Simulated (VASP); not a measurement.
Wanted: the native input for a VASP 6.6.1 run.

* Task: relaxation of cell and atoms
* Functional: PBEsol
* Potentials or basis: VASP PAW PBE potentials, release 64 (Nb_sv, H)
* Cutoff: 600 eV
* k mesh: 16 × 16 × 16
* Occupations: fermi-dirac, width 0.05 eV
* Spin: no spin polarisation
* Target pressure: 4 GPa
* Dipole correction: no
* Further INCAR settings: ALGO = Normal; EDIFF = 1e-06; IBRION = 2; EDIFFG = -0.002; NSW = 100; ISIF = 3

The structure of NbH2 lies in POSCAR:

```
NbH2
1.0
    0.0000000000      2.2590399897      2.2590399897
    2.2590399897      0.0000000000      2.2590399897
    2.2590399897      2.2590399897      0.0000000000
Nb H
1 2
Direct
    0.0000000000      0.0000000000      0.0000000000
    0.2500000000      0.2500000000      0.2500000000
    0.7500000000      0.7500000000      0.7500000000
```

These files were run (other wordings do the same):

INCAR

```
SYSTEM = NbH2
ALGO = Normal ; EDIFF = 1E-6
EDIFFG = -0.002 ; ENCUT = 600
GGA = PS ; IBRION = 2
ISIF = 3 ; ISMEAR = -1
LASPH = .TRUE. ; LCHARG = .FALSE.
LREAL = .FALSE. ; LWAVE = .FALSE.
NELM = 100 ; NSW = 100
PREC = Accurate ; PSTRESS = 40.0
SIGMA = 0.05
```

KPOINTS

```
k-points
0
G
  16 16 16
  0 0 0
```

Potentials or basis: VASP PAW PBE potentials, release 64 (Nb_sv, H).

Command:

```sh
$ cat potpaw_PBE.64/Nb_sv/POTCAR potpaw_PBE.64/H/POTCAR > POTCAR
$ mpirun -np 1 vasp_std > vasp.out
```

Results of the run:

* Relaxed volume: 7.52 Å³/atom
* Relaxed cell: a = 3.172 Å, b = 3.172 Å, c = 3.172 Å, α = 60.00°, β = 60.00°, γ = 60.00°
* Space group after relaxing (to 0.1 Å): Fm-3m (No. 225)
* Energy change on relaxing (the run minimises the enthalpy): +1.8 meV/atom
* Ionic steps: 3
* Pressure after relaxing: 4.0 GPa
* Band gap on the k mesh: zero (an odd number of electrons rules out a gap without spin polarisation)

Caveat: the cell is relaxed towards a set pressure, so the run minimises the enthalpy, not the energy; the PAW data sets were made with another functional, which shifts forces and pressure a little; an odd number of electrons without spin polarisation forces a metal; a magnetic or distorted state may lie lower.

Wall time 93 s on 1 thread of Intel Xeon 8481C (shared host), peak memory 0.2 GiB.
